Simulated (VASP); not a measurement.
Wanted: the native input for a VASP 6.6.1 run.

| Item | Value |
| --- | --- |
| Task | relaxation of cell and atoms |
| Functional | PBE |
| Potentials or basis | VASP PAW PBE potentials, release 64 (Zn, S) |
| Cutoff | 500 eV |
| k mesh | 6 × 6 × 4 |
| Occupations | gaussian, width 0.01 eV |
| Spin | no spin polarisation |
| Target pressure | 5 GPa |
| Dipole correction | no |
| Further INCAR settings | ALGO = Normal; EDIFF = 1e-07; IBRION = 2; EDIFFG = -0.01; NSW = 80; ISIF = 3 |

The structure of ZnS lies in POSCAR:

```
ZnS
1.0
    3.8110000000      0.0000000000      0.0000000000
   -1.9055000000      3.3004230000      0.0000000000
    0.0000000000      0.0000000000      6.2340000000
Zn S
2 2
Direct
    0.3333333333      0.6666666667      0.0000000000
    0.6666666667      0.3333333333      0.5000000000
    0.3333333333      0.6666666667      0.3850000000
    0.6666666667      0.3333333333      0.8850000000
```

The input as run:

INCAR

```
PREC = Accurate ; ENCUT = 500
EDIFF = 1E-7 ; ISMEAR = 0
SIGMA = 0.01 ; LREAL = False
LASPH = True ; NELM = 120
ALGO = Normal ; ISIF = 3
LWAVE = False ; LCHARG = False
GGA = PE ; IBRION = 2
NSW = 80 ; EDIFFG = -0.01
PSTRESS = 50.0 ; GGA_COMPAT = False
NELMIN = 4
```

KPOINTS

```
Automatic mesh
0
Gamma
  6 6 4
```

Potentials or basis: VASP PAW PBE potentials, release 64 (Zn, S).

Run with:

```bash
$ cat potpaw_PBE.64/Zn/POTCAR potpaw_PBE.64/S/POTCAR > POTCAR
$ mpirun -np 1 vasp_std > vasp.out
```

Results of the run:

```
Relaxed volume                                             : 18.99 Å³/atom
Relaxed cell                                               : a = 3.766 Å, b = 3.766 Å, c = 6.185 Å, α = 90.00°, β = 90.00°, γ = 120.00°
Space group after relaxing (to 0.1 Å)                      : P6_3mc (No. 186)
Energy change on relaxing (the run minimises the enthalpy) : +8.4 meV/atom
Ionic steps                                                : 9
Pressure after relaxing                                    : 5.0 GPa
Largest force after relaxing                               : 0.007 eV/Å
Band gap on the k mesh                                     : 2.35 eV
```

Caveat: the cell is relaxed towards a set pressure, so the run minimises the enthalpy, not the energy.

It took 3.5 min on 1 thread of Intel Xeon 8481C, with other jobs on the host, peak memory 0.21 GiB.
